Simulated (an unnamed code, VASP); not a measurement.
**One calculation of Mg2O3, two programs**

```
Mg O
1.0
     1.51160   -5.26217    0.00000
     1.51160    5.26217    0.00000
     0.00000    0.00000    6.42224
Mg O
4 6
Direct
  0.23291 0.76709 0.25000
  0.76709 0.23291 0.75000
  0.50000 0.50000 0.50000
  0.50000 0.50000 0.00000
  0.61166 0.38834 0.25000
  0.87302 0.12698 0.37019
  0.38834 0.61166 0.75000
  0.12698 0.87302 0.62981
  0.87302 0.12698 0.12981
  0.12698 0.87302 0.87019
```

Change from the starting cell: species swapped into the Cr3C2 type (Cmcm, No. 63).

Alike in both runs: functional PBE; k mesh 8 × 8 × 4; occupations gaussian, width 0.02 eV; no spin polarisation.

The unnamed code relaxed the structure, and its values are those at the end. VASP's run is a single point on that final structure, the one shown.

```csv
,VASP,unnamed code
version,VASP 6.6.1,unnamed code
potentials or method,"VASP PAW PBE potentials, release 64 (Mg, O)","scalar-relativistic, plane waves, PAW"
plane-wave cutoff (eV),520,420
valence electrons in the cell,44,76
```

VASP gave:

* gap on the k mesh at the Fermi level (eV): 2.56
* least direct gap on the mesh (eV): 2.56
* pressure (GPa): -0.4
* rms of the force components (eV/Å): 0.049

Question: Estimate the unnamed code's values.

Answer: gap on the k mesh at the Fermi level (eV): 2.59; least direct gap on the mesh (eV): 2.59; pressure (GPa): 0.0; rms of the force components (eV/Å): 0.002.

VASP's potentials hold 44 valence electrons a cell and the unnamed code's 76, so a difference there can come from the potentials and not from the codes.

Run times:

|  | unnamed code | VASP |
| --- | --- | --- |
| wall time | 49 s | not given |
| run on | 1 thread | 1 core |
| processor | Intel Xeon 6975P-C (Granite Rapids) | Intel Xeon 6975P-C (Granite Rapids) |
| launch command | `dft run input.yaml --threads 1 --pin off --max-ram 2560MiB --backend cpu --events-out ev --progress --plain --runs-dir out` | `mpirun -np 1 vasp_std > vasp.out` |

Each time is that of a single run on a shared host, so it is rough. The unnamed code's time covers its whole relaxation, of 7 steps. The unnamed code was a development build.
